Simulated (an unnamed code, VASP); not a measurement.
**SiO2: VASP beside the unnamed code**

The input INCAR:

```
  PREC = Accurate
  ENCUT = 600
  EDIFF = 1E-6
  ISMEAR = 0
  SIGMA = 0.05
  LREAL = False
  LASPH = True
  NELM = 120
  ALGO = Normal
  ISIF = 2
  LWAVE = False
  LCHARG = True
  LELF = True
  LVHAR = True
  NBANDS = 25
  GGA_COMPAT = False
```

The input KPOINTS:

```
Automatic mesh
0
Gamma
  6 6 6
```

The input POSCAR:

```
SiO2
1.0
   -2.4134389101      2.5253887515      3.6286691509
    2.4340304154     -2.5277290999      3.6441671753
    2.3930448121      2.5073350019     -3.6302508275
Si O
2 4
Direct
   -0.0003779744     -0.0019835064     -0.0015214472
    0.7453182602      0.2488999670      0.4974556573
    0.9723376630      0.6282068567      0.8506671579
    0.3775487485      0.2234861833      0.3498880748
    0.7785991254      0.1218760877      0.1485705933
    0.8765741773      0.0295144117      0.6549399639
```

Input for the unnamed code:

```yaml
crystal:
  lattice:
    - [-2.4134389101, 2.5253887515, 3.6286691509]
    - [2.4340304154, -2.5277290999, 3.6441671753]
    - [2.3930448121, 2.5073350019, -3.6302508275]
  atoms:
    - { symbol: Si, position: [-0.0003779744, -0.0019835064, -0.0015214472] }
    - { symbol: Si, position: [0.7453182602, 0.248899967, 0.4974556573] }
    - { symbol: O, position: [0.972337663, 0.6282068567, 0.8506671579] }
    - { symbol: O, position: [0.3775487485, 0.2234861833, 0.3498880748] }
    - { symbol: O, position: [0.7785991254, 0.1218760877, 0.1485705933] }
    - { symbol: O, position: [0.8765741773, 0.0295144117, 0.6549399639] }
basis:
  ecutwfc: 420
kpoints:
  mp_grid: { grid: [6, 6, 6] }
hamiltonian:
  xc: lda
scf:
  occupations: { method: gaussian, width: 0.05 }
output:
  forces: true
  stress: true
  eigenvalues: true
```

Change from the starting cell: cell sheared at random, sigma 0.01, atoms nudged by 0.01 Å.

Alike in both runs: task single point; functional LDA; k mesh 6 × 6 × 6; occupations gaussian, width 0.05 eV; no spin polarisation.

|  | VASP | unnamed code |
| --- | --- | --- |
| version | VASP 6.6.1 | unnamed code |
| potentials or method | VASP PAW LDA potentials, release 64 (Si, O) | scalar-relativistic, plane waves, PAW |
| plane-wave cutoff (eV) | 600 | 420 |
| valence electrons in the cell | 32 | 32 |

The unnamed code gave:

* gap on the k mesh at the Fermi level (eV): 5.70
* least direct gap on the mesh (eV): 5.70
* pressure (GPa): 1.1
* traceless stress, the component that is largest in VASP (GPa): -4.52
* rms of the force components (eV/Å): 0.647

Q: Estimate VASP's values.

A: gap on the k mesh at the Fermi level (eV): 5.70; least direct gap on the mesh (eV): 5.70; pressure (GPa): 1.4; traceless stress, the component that is largest in VASP (GPa): -4.56; rms of the force components (eV/Å): 0.659.

LDA's correlation is that of Perdew and Zunger in VASP and of Perdew and Wang (1992) in the unnamed code. Atom by atom the forces differ by 0.015 eV/Å (rms over components).

How long it took:

- unnamed code: 20 s of wall time on 1 thread of an Intel Xeon Platinum 8259CL (Skylake/Cascade Lake), started by `dft run input.yaml --threads 1 --pin off --max-ram 2560MiB --backend cpu --events-out ev --progress --plain --runs-dir out`.

Each time is that of a single run on a shared host, so it is rough. A run may also have computed things that aren't shown. The unnamed code was a development build. These times show the scale of the cost.
